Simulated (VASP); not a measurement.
Here is a VASP 6.6.1 calculation.

Contents of INCAR:

```
SYSTEM = Ta8Te11
PREC = Accurate
ENCUT = 400
EDIFF = 1E-6
ISMEAR = -1
SIGMA = 0.05
LREAL = .FALSE.
LASPH = .TRUE.
NELM = 120
ALGO = Normal
ISIF = 2
LWAVE = .FALSE.
LCHARG = .FALSE.
GGA = PE
NBANDS = 92
GGA_COMPAT = .FALSE.
```

The input KPOINTS:

```
Automatic mesh
0
G
  2 2 2
  0 0 0
```

Contents of POSCAR:

```
Ta8Te11
1.0
    0.0000000000      7.0521840000      0.0000000000
    0.3745220000     -1.7630460000      7.2837860000
   10.3265560000     -1.7630460000      0.0000000000
Te Ta
11 8
Direct
    0.0592400711      0.2006342581      0.9649240324
    0.4537591117      0.7839328338      0.0390024426
    0.0956926623      0.6803203719      0.7228065246
    0.4024021050      0.3234817717      0.2838618180
    0.2126361305      0.2435270613      0.6305676121
    0.2836279154      0.7520543574      0.3688337233
    0.6454394292      0.3505516225     -0.0260838458
    0.6105791599      0.6957336473      0.7332254280
    0.9028523010      0.3200088525      0.2796547701
    0.7193670895      0.2470316948      0.6233109272
    0.7771558106      0.7496598610      0.3708916012
    0.1056615816      0.0474420858      0.3851983077
    0.3896952034      0.9498530023      0.6119748108
    0.2621749666      0.9985150580      0.8487550102
    0.2667213469      0.0109896145      0.1574955046
    0.6106891913      0.0496299589      0.3857435614
    0.8862501464      0.9468155709      0.6089204125
    0.6622084676      1.0274571493      0.8562798375
    0.8204856491      0.0072161648      0.1500223683
```

Potentials or basis: VASP PAW PBE potentials, release 64 (Te, Ta_pv).

Command:

```bash
$ cat potpaw_PBE.64/Te/POTCAR potpaw_PBE.64/Ta_pv/POTCAR > POTCAR
$ mpirun -np 1 vasp_std > vasp.out
```

(1) Estimate the largest force.

(2) Estimate the band gap on the k mesh.

(3) Predict the pressure.

## Answers

(1) 2.015 eV/Å.

(2) 0.01 eV.

(3) 0.7 GPa.

Caveat: the k points lie up to 0.46 Å⁻¹ apart; spin-orbit coupling is left out, which moves the levels of the heavy elements.

Cost: the PBE single point behind this (19 atoms in its input) needed 13 min of wall time on one MPI rank of virtual AMD Turin. The host was shared, so the time is rough.
